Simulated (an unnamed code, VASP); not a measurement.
# One calculation of TiO2, two programs

```
Ti O
1.0
     4.64038    0.00000    0.00000
     0.00000    4.64038    0.00000
     0.00000    0.00000    3.00638
Ti O
2 4
Direct
  0.00000 0.00000 0.99501
  0.50000 0.50000 0.50499
  0.30565 0.30565 0.00059
  0.19435 0.80565 0.49941
  0.69435 0.69435 0.00059
  0.80565 0.19435 0.49941
```

Change from the starting cell: mode 4 (129.8 1/cm) frozen in, largest displacement +0.015 Å.

Alike in both runs: task single point; functional PBE; k mesh 6 × 6 × 10; occupations gaussian, width 0.05 eV; no spin polarisation; Hubbard terms Ti d U = 4.0 eV.

|  | VASP | unnamed code |
| --- | --- | --- |
| version | VASP 6.6.1 | unnamed code |
| potentials or method | VASP PAW PBE potentials, release 64 (Ti_sv, O) | scalar-relativistic, plane waves, PAW |
| plane-wave cutoff (eV) | 520 | 420 |
| valence electrons in the cell | 48 | 48 |

```tsv
	VASP	unnamed code	unnamed code less VASP
gap on the k mesh at the Fermi level (eV)	2.31	2.27	-0.047
least direct gap on the mesh (eV)	2.31	2.30	-0.012
pressure (GPa)	4.0	0.0	-4.02
traceless stress, the component that is largest in VASP (GPa)	0.46	-0.01	-0.475
rms of the force components (eV/Å)	0.077	0.015	-0.0626
```

The programs project onto different local orbitals, so the same U acts differently, and such runs can settle in different states. Atom by atom the forces differ by 0.072 eV/Å (rms over components).

Run times:

- unnamed code: 19 s of wall time on 2 threads of an Intel Xeon at 2.5 GHz (Skylake/Cascade Lake), started by `dft run input.yaml --threads 2 --pin off --max-ram 5120MiB --backend cpu --events-out ev --progress --plain --runs-dir out`.

Each run was timed once on a shared host, so it is rough. A time includes anything else that the run computed. The unnamed code was a development build.
